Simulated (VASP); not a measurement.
# K (P-1) in VASP: further runs

Runs on K. Level: PBE. Tasks: single point.

All numbers are computed with VASP 6.6.1; they aren't measurements. Logs are shortened: lines on timing, memory, paths and dates and some standing lists are left out, and cuts for length are marked.

**1. The cell of the first run**

The typed cell holds 2 atoms: a = 4.762 Å, b = 4.762 Å, c = 7.830 Å, α = 90.00°, β = 90.00°, γ = 120.00°.

**2. Single point, PBE (one atom moved)**

INCAR

```
ALGO = Fast ; EDIFF = 1E-6
ENCUT = 520 ; GGA = PE
ISIF = 2 ; ISMEAR = 0
LASPH = True ; LCHARG = False
LREAL = False ; LWAVE = False
NBANDS = 16 ; NELM = 80
PREC = Accurate ; SIGMA = 0.1
```

KPOINTS

```
k-points
0
Gamma
  9 9 6
```

POSCAR

```
K
1.0
    4.7623960204      0.0000000000      0.0000000000
   -2.3811980102      4.1243559365      0.0000000000
    0.0000000000      0.0000000000      7.8299713200
K
2
Direct
    0.3333333300      0.6666666700      0.2500000000
    0.6514123339      0.3750950020      0.7135745792
```

Potentials or basis: VASP PAW PBE potentials, release 64 (K_sv).

Command:

```
$ cat potpaw_PBE.64/K_sv/POTCAR > POTCAR
$ mpirun -np 1 vasp_std > vasp.out
```

OUTCAR:

```text
EDIFF = 1E-6
   ENCUT = 520
   GGA = PE
   ISIF = 2
   ISMEAR = 0
   LASPH = True
   LREAL = False
   NELM = 80
   PREC = Accurate

 ion  position               nearest neighbor table
   1  0.333  0.667  0.250-
   2  0.651  0.375  0.714-

  LATTYP: Found a hexagonal cell.
 ALAT       =     4.7623960204
 C/A-ratio  =     1.6441243623

  Lattice vectors:

 A1 = (   4.7623960204,   0.0000000000,   0.0000000000)
 A2 = (  -2.3811980102,   4.1243559365,   0.0000000000)
 A3 = (   0.0000000000,   0.0000000000,   7.8299713200)

Analysis of symmetry for initial positions (statically):
=====================================================================
 Subroutine PRICEL returns:
 Original cell was already a primitive cell.

 Routine SETGRP: Setting up the symmetry group for a
 hexagonal supercell.

 Subroutine GETGRP returns: Found  2 space group operations
 (whereof  1 operations were pure point group operations)
 out of a pool of 24 trial point group operations.

The static configuration has the point symmetry C_1 .
 The point group associated with its full space group is S_2 .

Analysis of symmetry for dynamics (positions and initial velocities):
=====================================================================
 Subroutine PRICEL returns:
 Original cell was already a primitive cell.

 Routine SETGRP: Setting up the symmetry group for a
 hexagonal supercell.

 Subroutine GETGRP returns: Found  2 space group operations
 (whereof  1 operations were pure point group operations)
 out of a pool of 24 trial point group operations.

The dynamic configuration has the point symmetry C_1 .
 The point group associated with its full space group is S_2 .

 Subroutine INISYM returns: Found  2 space group operations
 (whereof  1 operations are pure point group operations),
 and found     1 'primitive' translations

----------------------------------------------------------------------------------------

                                     Primitive cell

  volume of cell :     153.7949

  direct lattice vectors                    reciprocal lattice vectors
     4.762396020  0.000000000  0.000000000     0.209978338  0.121231050  0.000000000
    -2.381198010  4.124355936  0.000000000     0.000000000  0.242462100  0.000000000
     0.000000000  0.000000000  7.829971320     0.000000000  0.000000000  0.127714389

  length of vectors
     4.762396020  4.762396020  7.829971320     0.242462100  0.242462100  0.127714389

  position of ions in fractional coordinates (direct lattice)
     0.333333330  0.666666670  0.250000000
     0.651412334  0.375095002  0.713574579

  ion indices of the primitive-cell ions
   primitive index   ion index
                 1           1
                 2           2

----------------------------------------------------------------------------------------

 KPOINTS: k-points

Automatic generation of k-mesh.
 Grid dimensions read from file:
 generate k-points for:    9    9    6

 Generating k-lattice:

  Cartesian coordinates                     Fractional coordinates (reciprocal lattice)
     0.023330926  0.013470117  0.000000000     0.111111111  0.000000000  0.000000000
     0.000000000  0.026940233  0.000000000     0.000000000  0.111111111  0.000000000
     0.000000000  0.000000000  0.021285731     0.000000000  0.000000000  0.166666667

  Length of vectors
     0.026940233  0.026940233  0.021285731

  Shift w.r.t. Gamma in fractional coordinates (k-lattice)
     0.000000000  0.000000000  0.000000000

 Subroutine IBZKPT returns following result:
 ===========================================

 Found    244 irreducible k-points:

 Following reciprocal coordinates:
            Coordinates               Weight
  0.000000  0.000000  0.000000      1.000000
  0.111111  0.000000  0.000000      2.000000
  0.000000  0.111111  0.000000      2.000000
 -0.111111  0.111111  0.000000      2.000000
  0.222222  0.000000  0.000000      2.000000
  0.000000  0.222222  0.000000      2.000000
[... 16 lines left out ...]
  0.333333  0.111111  0.000000      2.000000
 -0.111111  0.444444  0.000000      2.000000
 [... further k-points ...]
   k-points           NKPTS =    244   k-points in BZ     NKDIM =    244   number of bands    NBANDS=     16
   number of dos      NEDOS =    301   number of ions     NIONS =      2
   total plane-waves  NPLWV =  77760
   dimension x,y,z NGX =    36 NGY =   36 NGZ =   60
   dimension x,y,z NGXF=    72 NGYF=   72 NGZF=  120
   ions per type =               2
   NGX,Y,Z   is equivalent  to a cutoff of  12.57, 12.57, 12.74 a.u.
   NGXF,Y,Z  is equivalent  to a cutoff of  25.13, 25.13, 25.48 a.u.
 SYSTEM =  unknown system
   PREC   = accura    normal or accurate (medium, high low for compatibility)
   ISTART =      0    job   : 0-new  1-cont  2-samecut
   ICHARG =      2    charge: 1-file 2-atom 10-const
   ISPIN  =      1    spin polarized calculation?
   LNONCOLLINEAR =      F non collinear calculations
   LSORBIT =      F    spin-orbit coupling
   LASPH  =      T    aspherical Exc in radial PAW
   ENCUT  =  520.0 eV  38.22 Ry    6.18 a.u.   8.85  8.85 14.56*2*pi/ulx,y,z
   NELM   =     80;   NELMIN=  2; NELMDL= -5     # of ELM steps
   EDIFF  = 0.1E-05   stopping-criterion for ELM
   LREAL  =      F    real-space projection
   EDIFFG = 0.1E-04   stopping-criterion for IOM
   NSW    =      0    number of steps for IOM
   IBRION =     -1    ionic relax: 0-MD 1-quasi-New 2-CG
   NFREE  =      0    steps in history (QN), initial steepest desc. (CG)
   ISIF   =      2    stress and relaxation
   ISYM   =      2    0-nonsym 1-usesym 2-fastsym
   POTIM  = 0.5000    time-step for ionic-motion
   TEBEG  =    0.0;   TEEND  =   0.0 temperature during run
   PSTRESS=    0.0 pullay stress
   NELECT =      18.0000    total number of electrons
   NUPDOWN=      -1.0000    fix difference up-down
   EMIN   =  10.00;   EMAX   =-10.00  energy-range for DOS
   EFERMI =   0.00;   METHOD = LEGACY
   ISMEAR =     0;   SIGMA  =   0.10  broadening in eV -4-tet -1-fermi 0-gaus
   EFERMI_NEDOS =   21; number of points for ismear=-14 and -15
   IALGO  =     68    algorithm
   IMIX   =      4    mixing-type and parameters
     AMIX     =   0.40;   BMIX     =  1.00
     AMIX_MAG =   1.60;   BMIX_MAG =  1.00
  volume/ion in A,a.u.               =      76.90       518.93
  Fermi-wavevector in a.u.,A,eV,Ry     =   0.800790  1.513273  8.724925  0.641264
  Thomas-Fermi vector in A             =   1.908153
   LORBIT       =      0    0 simple, 1 ext, 2 COOP (PROOUT), +10 PAW based schemes
   GGA     = PE    functional components
   LHFCALC =     F    Hartree Fock is set to
   AEXX    =    0.0000 exact exchange contribution
   IVDW    =     0    specifies the selected vdW correction
   LEPSILON=     F    determine dielectric tensor
   LRPA    =     F    only Hartree local field effects (RPA)
 non-spin polarized calculation
 RMM-DIIS sequential band-by-band and
 Gauss-broadening in eV      SIGMA  =   0.10
  energy-cutoff  :      520.00
  volume of cell :      153.79
 maximum number of plane-waves:      4170
   NGX = 17   NGY = 17   NGZ = 29

 number of electron      18.0000002 magnetization

 Free energy of the ion-electron system (eV)
  ---------------------------------------------------
  ext. energy  EPLUGINS =         0.00000000
  ---------------------------------------------------
  free energy    TOTEN  =        -2.07944760 eV

  energy without entropy =       -2.07059258  energy(sigma->0) =       -2.07502009

 E-fermi :  -0.1883     XC(G=0):  -5.5390

 val. band max:       -0.2041028310   @ k =  -0.4444   0.2222   0.5000
 cond. band min:      -0.1820265677   @ k =  -0.1111  -0.1111   0.1667
 fundamental gap:      0.0220762633
 Fermi energy:        -0.1883022658

 k-point     1 :       0.0000    0.0000    0.0000
  band No.  band energies     occupation
      1     -32.3715      2.00000
      2     -32.3678      2.00000
      3     -15.8854      2.00000
      4     -15.8355      2.00000
      5     -15.8295      2.00000
      6     -15.8237      2.00000
[... 8 lines left out ...]
     15       4.1088      0.00000
     16       4.2857      0.00000

 k-point     2 :       0.1111    0.0000    0.0000
  band No.  band energies     occupation
      1     -32.3712      2.00000
      2     -32.3676      2.00000
      3     -15.8833      2.00000
      4     -15.8393      2.00000
      5     -15.8331      2.00000
      6     -15.8285      2.00000
[... 8 lines left out ...]
     15       4.1235      0.00000
     16       4.3200      0.00000

 k-point     3 :       0.0000    0.1111    0.0000
  band No.  band energies     occupation
      1     -32.3712      2.00000
      2     -32.3676      2.00000
      3     -15.8834      2.00000
      4     -15.8381      2.00000
      5     -15.8343      2.00000
      6     -15.8285      2.00000
[... 8 lines left out ...]
     15       4.1238      0.00000
     16       4.3966      0.00000

 k-point     4 :      -0.1111    0.1111    0.0000
  band No.  band energies     occupation
      1     -32.3712      2.00000
      2     -32.3676      2.00000
      3     -15.8830      2.00000
      4     -15.8410      2.00000
      5     -15.8315      2.00000
      6     -15.8286      2.00000
[... 8 lines left out ...]
     15       4.2003      0.00000
     16       4.2497      0.00000

 k-point     5 :       0.2222    0.0000    0.0000
  band No.  band energies     occupation
      1     -32.3703      2.00000
      2     -32.3673      2.00000
      3     -15.8780      2.00000
      4     -15.8516      2.00000
      5     -15.8412      2.00000
      6     -15.8379      2.00000
[... 8 lines left out ...]
     15       3.9780      0.00000
     16       4.2765      0.00000

 k-point     6 :       0.0000    0.2222    0.0000
  band No.  band energies     occupation
      1     -32.3704      2.00000
      2     -32.3672      2.00000
      3     -15.8785      2.00000
      4     -15.8501      2.00000
      5     -15.8411      2.00000
      6     -15.8393      2.00000
[... 8 lines left out ...]
     15       3.9723      0.00000
     16       4.2212      0.00000

 k-point     7 :      -0.2222    0.2222    0.0000
  band No.  band energies     occupation
      1     -32.3702      2.00000
      2     -32.3673      2.00000
      3     -15.8771      2.00000
      4     -15.8538      2.00000
      5     -15.8415      2.00000
      6     -15.8360      2.00000
[... 8 lines left out ...]
     15       4.0034      0.00000
     16       4.2905      0.00000

 k-point     8 :       0.3333   -0.0000    0.0000
  band No.  band energies     occupation
      1     -32.3693      2.00000
      2     -32.3669      2.00000
      3     -15.8729      2.00000
      4     -15.8665      2.00000
      5     -15.8527      2.00000
      6     -15.8427      2.00000
[... 8 lines left out ...]
     15       3.8985      0.00000
     16       4.2803      0.00000

 k-point     9 :       0.0000    0.3333    0.0000
  band No.  band energies     occupation
      1     -32.3694      2.00000
      2     -32.3668      2.00000
      3     -15.8736      2.00000
      4     -15.8655      2.00000
      5     -15.8525      2.00000
      6     -15.8441      2.00000
[... 8 lines left out ...]
     15       3.8785      0.00000
     16       4.2957      0.00000
[... 172 lines left out ...]
 k-point    19 :      -0.3333    0.2222    0.0000
  band No.  band energies     occupation
      1     -32.3695      2.00000
      2     -32.3672      2.00000
      3     -15.8733      2.00000
      4     -15.8608      2.00000
      5     -15.8510      2.00000
      6     -15.8386      2.00000
[... 8 lines left out ...]
     15       3.7667      0.00000
     16       4.1692      0.00000

 k-point    20 :      -0.2222    0.3333    0.0000
  band No.  band energies     occupation
      1     -32.3695      2.00000
      2     -32.3671      2.00000
      3     -15.8736      2.00000
      4     -15.8602      2.00000
      5     -15.8511      2.00000
      6     -15.8391      2.00000
[... 8 lines left out ...]
     15       3.7767      0.00000
     16       4.2333      0.00000

 k-point    21 :       0.1111    0.2222    0.0000
  band No.  band energies     occupation
      1     -32.3697      2.00000
      2     -32.3669      2.00000
      3     -15.8748      2.00000
      4     -15.8573      2.00000
      5     -15.8513      2.00000
      6     -15.8419      2.00000
[... 8 lines left out ...]
     15       3.7429      0.00000
     16       4.3166      0.00000

 k-point    22 :       0.3333   -0.1111    0.0000
  band No.  band energies     occupation
      1     -32.3695      2.00000
      2     -32.3671      2.00000
      3     -15.8736      2.00000
      4     -15.8601      2.00000
      5     -15.8511      2.00000
      6     -15.8391      2.00000
[... 8 lines left out ...]
     15       3.7332      0.00000
     16       4.1017      0.00000

 k-point    23 :       0.3333    0.1111    0.0000
  band No.  band energies     occupation
      1     -32.3687      2.00000
      2     -32.3668      2.00000
      3     -15.8722      2.00000
      4     -15.8701      2.00000
      5     -15.8562      2.00000
      6     -15.8462      2.00000
[... 8 lines left out ...]
     15       3.5552      0.00000
     16       4.1617      0.00000

 k-point    24 :      -0.1111    0.4444    0.0000
  band No.  band energies     occupation
      1     -32.3688      2.00000
      2     -32.3667      2.00000
      3     -15.8726      2.00000
      4     -15.8701      2.00000
      5     -15.8552      2.00000
      6     -15.8474      2.00000
[... 8 lines left out ...]
     15       3.5078      0.00000
     16       3.9450      0.00000

 [... further k-points ...]

------------------------ aborting loop because EDIFF is reached ----------------------------------------

  FORCE on cell =-STRESS in cart. coord.  units (eV):
  Direction    XX          YY          ZZ          XY          YZ          ZX
  --------------------------------------------------------------------------------------
  -------------------------------------------------------------------------------------
  Total       -0.0862139     -0.1708322     -0.0095963     -0.0393592     -0.0161574      0.0200090
  in kB       -0.8981442     -1.7796662     -0.0999709     -0.4100294     -0.1683216      0.2084461
  external PRESSURE =      -0.9259271 kB  Pullay stress =       0.0000000 kB

 VOLUME and BASIS-vectors are now :
 -----------------------------------------------------------------------------
  energy-cutoff  :      520.00
  volume of cell :      153.79
      direct lattice vectors                 reciprocal lattice vectors
     4.762396020  0.000000000  0.000000000     0.209978338  0.121231050  0.000000000
    -2.381198010  4.124355936  0.000000000     0.000000000  0.242462100  0.000000000
     0.000000000  0.000000000  7.829971320     0.000000000  0.000000000  0.127714389

 POSITION                                       TOTAL-FORCE (eV/Angst)
 -----------------------------------------------------------------------------------
     -0.00000      2.74957      1.95749        -0.014972      0.012073     -0.098242
      2.20911      1.54703      5.58727         0.014972     -0.012073      0.098242
 -----------------------------------------------------------------------------------
    total drift:                                0.000000     -0.000000     -0.000002

  FREE ENERGIE OF THE ION-ELECTRON SYSTEM (eV)
  ---------------------------------------------------
  free  energy   TOTEN  =        -2.0794475957 eV

  energy  without entropy=       -2.0705925776  energy(sigma->0) =       -2.07502009
```

Wall time 4.4 min (1 thread of Intel Xeon Platinum 8559C (Emerald Rapids), shared host); peak memory 0.6 GiB.

Results:

```
Free energy            : -2.0794 eV
Pressure               : -0.1 GPa
Largest force          : 0.100 eV/Å
Band gap on the k mesh : zero (band 9 reaches 0.89 eV, above the bottom of band 10 at -1.53 eV)
```

Forces in eV/Å, atoms in the order of the input:
```
K   -0.015  0.012 -0.098
K    0.015 -0.012  0.098
```

Caveat: the cell differs from its parent crystal (one atom moved).

[end of part 1 of 2]
